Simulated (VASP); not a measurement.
Here is a VASP 6.6.1 calculation.

Contents of INCAR:

```
SYSTEM = Si5C2
  PREC = Accurate
  ENCUT = 600
  EDIFF = 1E-6
  ISMEAR = 0
  SIGMA = 0.2
  LREAL = .FALSE.
  LASPH = .TRUE.
  NELM = 120
  ALGO = Normal
  ISIF = 2
  LWAVE = .FALSE.
  LCHARG = .FALSE.
  GGA = PE
  NBANDS = 23
  GGA_COMPAT = .FALSE.
```

KPOINTS

```
regular mesh
0
G
  4 4 3
  0 0 0
```

POSCAR

```
Si5C2
1.0
    6.0816235738      0.0000000000      0.0000000000
   -3.0408117869      5.2668405112      0.0000000000
    0.0000000000      0.0000000000      4.4930334176
Si C
5 2
Direct
    0.0000000000      0.0000000000      0.0000000000
    0.5000000000      0.0000000000      0.5000000000
    0.0000000000      0.5000000000      0.5000000000
    0.5000000000      0.5000000000      0.5000000000
    0.0000000000      0.0000000000      0.5000000000
    0.3333333333      0.6666666667      0.5000000000
    0.6666666667      0.3333333333      0.5000000000
```

Potentials or basis: VASP PAW PBE potentials, release 64 (Si, C).

Run with:

```console
$ cat potpaw_PBE.64/Si/POTCAR potpaw_PBE.64/C/POTCAR > POTCAR
$ mpirun -np 1 vasp_std > vasp.out
```

(1) What does it give for the pressure?

(2) What does it give for the band gap on the k mesh?

Answers

(1) 0.2 GPa.

(2) zero (bands 14 and 15 overlap by 0.63 eV).

Caveat: the k points lie up to 0.47 Å⁻¹ apart, too coarse for converged energies and pressures of a metal; semilocal functionals underestimate gaps, and a narrow one can read as zero.

The PBE single point behind this (7 atoms in its input) needed 34 s of wall time on one MPI rank of Intel Xeon 8481C. The host was shared with other jobs.
